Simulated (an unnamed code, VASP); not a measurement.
# Al2Ru: VASP beside the unnamed code

```
Al Ru
1.0
     3.12182    0.00000    0.00000
     0.00000    3.12182    0.00000
     0.50670    0.00000    8.44498
Al Ru
4 2
Direct
  0.50045 0.50000 0.15897
  0.99955 0.00000 0.34103
  0.00045 0.00000 0.65897
  0.49955 0.50000 0.84103
  0.00000 0.00000 0.00000
  0.50000 0.50000 0.50000
```

Change from the starting cell: shear of c along a, cell held, atoms relaxed: +6.0 %.

Alike in both runs: functional r2SCAN; k mesh 12 × 12 × 4; occupations gaussian, width 0.1 eV; no spin polarisation.

The unnamed code relaxed the structure, and its values are those at the end. VASP's run is a single point on that final structure, the one shown.

|  | VASP | unnamed code |
| --- | --- | --- |
| version | VASP 6.6.1 | unnamed code |
| potentials or method | VASP PAW PBE potentials, release 64 (Al, Ru_pv) | scalar-relativistic, plane waves, PAW |
| plane-wave cutoff (eV) | 520 | 500 |
| valence electrons in the cell | 40 | 44 |

The unnamed code gave:

- gap on the k mesh at the Fermi level (eV): none
- pressure (GPa): 0.5
- rms of the force components (eV/Å): 0.001

Task: Estimate VASP's values.

Result: gap on the k mesh at the Fermi level (eV): none; pressure (GPa): 0.4; rms of the force components (eV/Å): 0.007.

VASP's potentials were made for PBE, not for r2SCAN. A gap of «none» marks a metal or a gap that the smearing closes. The functional is the same, so the differences come from potentials, cutoffs and numerics. VASP's potentials hold 40 valence electrons a cell and the unnamed code's 44, so a difference there can come from the potentials and not from the codes. The unnamed code's warnings: stress scf threshold loose.

Time and hardware:

- unnamed code: 212 s of wall time on 1 thread of an AMD EPYC (Zen 3), started by `dft run input.yaml --threads 1 --pin off --max-ram 2560MiB --backend cpu --events-out ev --progress --plain --runs-dir out`.

Each time is that of a single run on a host shared with other jobs, which can slow it. The unnamed code's time covers its whole relaxation, of 2 steps. The unnamed code was a development build.
